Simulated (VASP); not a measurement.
Runs of VASP 6.6.1 on CdF2. The structure is that of space group Fm-3m (No. 225), or close to it. The cells are those of the table. 

| task | level | potentials or basis | cell | k mesh | cutoff (eV) | grid for exact exchange (PRECFOCK) | share of exact exchange | screening parameter | gap on the mesh (eV) | pressure (GPa) | relaxed volume (Å³/atom) |
| --- | --- | --- | --- | --- | --- | --- | --- | --- | --- | --- | --- |
| relaxation of cell and atoms | PBEsol | VASP PAW PBE potentials, release 64 (Cd, F) | relaxed from a = 3.810 Å, angles 60.0°, 3 atoms | 9 × 9 × 9 | 600 | - | - | - | 2.92 | -0.2 | 13.10 |
| single point | HSE06 | VASP PAW PBE potentials, release 64 (Cd, F) | a = 3.810 Å, angles 60.0°, 3 atoms | 5 × 5 × 5 | 520 | Normal | 0.25 | 0.2079 1/Å | 5.25 | 2.7 | - |
| relaxation of cell and atoms | PBEsol | VASP PAW PBE potentials, release 64 (Cd, F) | relaxed to 10 GPa from a = 3.810 Å, angles 60.0°, 3 atoms | 9 × 9 × 9 | 600 | - | - | - | 3.18 | 10.0 | - |
| single point | r2SCAN | VASP PAW PBE potentials, release 64 (Cd_sv_GW, F) | a = 3.810 Å, angles 60.0°, 3 atoms | 9 × 9 × 9 | 770 | - | - | - | 3.82 | -0.4 | - |
| relaxation of cell and atoms | PBEsol | VASP PAW PBE potentials, release 64 (Cd, F) | relaxed to 30 GPa from a = 3.810 Å, angles 60.0°, 3 atoms | 9 × 9 × 9 | 600 | - | - | - | 3.53 | 30.0 | - |
| single point | PBEsol | VASP PAW PBE potentials, release 64 (Cd, F) | a = 3.642 Å, angles 60.0°, 3 atoms | 9 × 9 × 9 | 520 | - | - | - | 3.40 | 21.7 | - |
| single point | revPBE | VASP PAW PBE potentials, release 64 (Cd, F) | a = 3.924 Å, angles 60.0°, 3 atoms | 9 × 9 × 9 | 520 | - | - | - | 2.94 | 0.4 | - |
| single point | PBE | VASP PAW PBE potentials, release 64 (Cd, F) | a = 3.810 Å, angles 60.0°, 3 atoms | 7 × 7 × 7 | 520 | - | - | - | 3.13 | (a) | - |
| relaxation of cell and atoms | RPBE | VASP PAW PBE potentials, release 64 (Cd, F) | relaxed from a = 3.810 Å, angles 60.0°, 3 atoms | 9 × 9 × 9 | 600 | - | - | - | 2.92 | 0.0 | (b) |
| single point | RPBE | VASP PAW PBE potentials, release 64 (Cd, F) | a = 3.941 Å, angles 60.0°, 3 atoms | 9 × 9 × 9 | 520 | - | - | - | 2.93 | 0.4 | - |
| single point | PBEsol | VASP PAW PBE potentials, release 64 (Cd, F) | a = 3.711 Å, angles 60.0°, 3 atoms | 9 × 9 × 9 | 520 | - | - | - | 3.20 | 11.2 | - |

**Question.** Fill in the values left out.

**Answer.** (a) 6.2; (b) 14.48.

Caveats: an odd mesh through Γ misses points on the zone boundary, where band edges can lie; the PAW data sets were made with another functional, which shifts forces and pressure a little (at least some runs); the cell stands under pressure (at least some runs); the cell is relaxed towards a set pressure, so the run minimises the enthalpy, not the energy (at least some runs); the volume moved by over 15 % at a fixed basis, so the end points are rough (at least some runs).

A k mesh can miss the band edges, and the runs leave out spin-orbit coupling on Cd.

The runs don't all hold the same shells in valence.

Cost: 11 timed runs behind this (inputs of 3 atoms) needed 17 s to 52 min of wall time each (median 37 s), on one MPI rank of various AMD EPYC and Intel Xeon processors. Of these: PBEsol single point (2 runs), 17 to 18 s each; PBE single point, 17 s; RPBE single point, 37 s; PBEsol cell relaxation (3 runs), 29 s to 2.1 min each; r2SCAN single point, 4.8 min; HSE06 single point, 52 min. Launch command: `mpirun -np 1 vasp_std > vasp.out`. The times give a sense of scale, and aren't a controlled comparison. The hosts were shared, so the times are rough.
